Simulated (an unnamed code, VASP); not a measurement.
**Ga in VASP and in the unnamed code**

File POSCAR:

```
Ga
1.0
   -1.3829400000      1.3829400000      2.2290000000
    1.3829400000     -1.3829400000      2.2290000000
    1.3829400000      1.3829400000     -2.2290000000
Ga
1
Direct
    0.0000000000      0.0000000000      0.0000000000
```

File INCAR.step1:

```
  ALGO = Normal
  EDIFF = 1E-4
  ENCUT = 520
  GGA = PE
  ISMEAR = 0
  LASPH = True
  LCHARG = False
  LREAL = False
  LWAVE = True
  NBANDS = 12
  NELM = 100
  PREC = Accurate
  SIGMA = 0.15
```

Contents of INCAR.step2:

```
  ALGO = Normal
  EDIFF = 1E-7
  ENCUT = 520
  ISIF = 2
  ISMEAR = 0
  ISTART = 1
  LASPH = True
  LCHARG = True
  LELF = True
  LMIXTAU = True
  LREAL = False
  LVHAR = True
  LWAVE = False
  METAGGA = R2SCAN
  NBANDS = 12
  NELM = 100
  PREC = Accurate
  SIGMA = 0.15
```

KPOINTS

```
k-points
0
Gamma
  24 24 24
```

Input for the unnamed code:

```yaml
crystal:
  lattice:
    - [-1.38294, 1.38294, 2.229]
    - [1.38294, -1.38294, 2.229]
    - [1.38294, 1.38294, -2.229]
  atoms:
    - { symbol: Ga, position: [0.0, 0.0, 0.0] }
basis:
  ecutwfc: 500
kpoints:
  mp_grid: { grid: [24, 24, 24] }
hamiltonian:
  xc: r2scan
scf:
  occupations: { method: gaussian, width: 0.15 }
output:
  forces: true
  stress: true
  eigenvalues: true
```

Change from the starting cell: strain -0.015 along x and y, +0.000 along z, atoms carried along.

Alike in both runs: task single point; functional r2SCAN; k mesh 24 × 24 × 24; occupations gaussian, width 0.15 eV; no spin polarisation.

|  | VASP | unnamed code |
| --- | --- | --- |
| version | VASP 6.6.1 | unnamed code |
| potentials or method | VASP PAW PBE potentials, release 64 (Ga_d) | scalar-relativistic, plane waves, PAW |
| plane-wave cutoff (eV) | 520 | 500 |
| valence electrons in the cell | 13 | 13 |

|  | VASP | unnamed code | unnamed code less VASP |
| --- | --- | --- | --- |
| gap on the k mesh at the Fermi level (eV) | none | none | - |
| pressure (GPa) | 3.0 | 3.0 | -0.03 |
| traceless stress, the component that is largest in VASP (GPa) | 0.07 | 0.07 | +0.003 |

VASP's potentials were made for PBE, not for r2SCAN. A gap of «none» marks a metal or a gap that the smearing closes. The functional is the same, so the differences come from potentials, cutoffs and numerics.

Cost of the runs:

- unnamed code: 27 s of wall time on 1 thread of an Arm Neoverse V1, started by `dft run input.yaml --threads 1 --pin off --max-ram 2560MiB --backend cpu --events-out ev --progress --plain --runs-dir out`.

Each time is that of a single run on a host shared with other jobs, which can slow it. A time includes anything else that the run computed. The unnamed code was a development build. These times show the scale of the cost.
